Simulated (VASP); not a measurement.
BAs, 2 atoms in the cell. The cell holds a slab with vacuum, 2 atoms: a = 3.383 Å, b = 3.383 Å, c = 24.600 Å, α = 90.00°, β = 90.00°, γ = 120.00°. 

```yaml
Program: VASP 6.6.1
Task: single point
Functional: PBE
Potentials_or_basis: VASP PAW PBE potentials, release 64 (B, As)
Cutoff: 420 eV
k_mesh: 12 × 12 × 1
Occupations: fermi-dirac, width 0.02 eV
Spin: no spin polarisation
Dipole_correction: yes
Further_INCAR_settings: ALGO = Normal; EDIFF = 1e-06; NBANDS = 11; NELMDL = -8
```

Potentials or basis: VASP PAW PBE potentials, release 64 (B, As).

Run with:

```bash
$ cat potpaw_PBE.64/B/POTCAR potpaw_PBE.64/As/POTCAR > POTCAR
$ mpirun -np 1 vasp_std > vasp.out
```

Hardware: 1 thread of Intel(R) Xeon(R) Processor (Emerald Rapids), on a shared host.

Problem. Estimate the wall time of this run.

Solution. It took 65 s on 1 thread of Intel(R) Xeon(R) Processor (Emerald Rapids), with other jobs on the host, peak memory 0.29 GiB. Counts: scf iterations 24, k points 19.
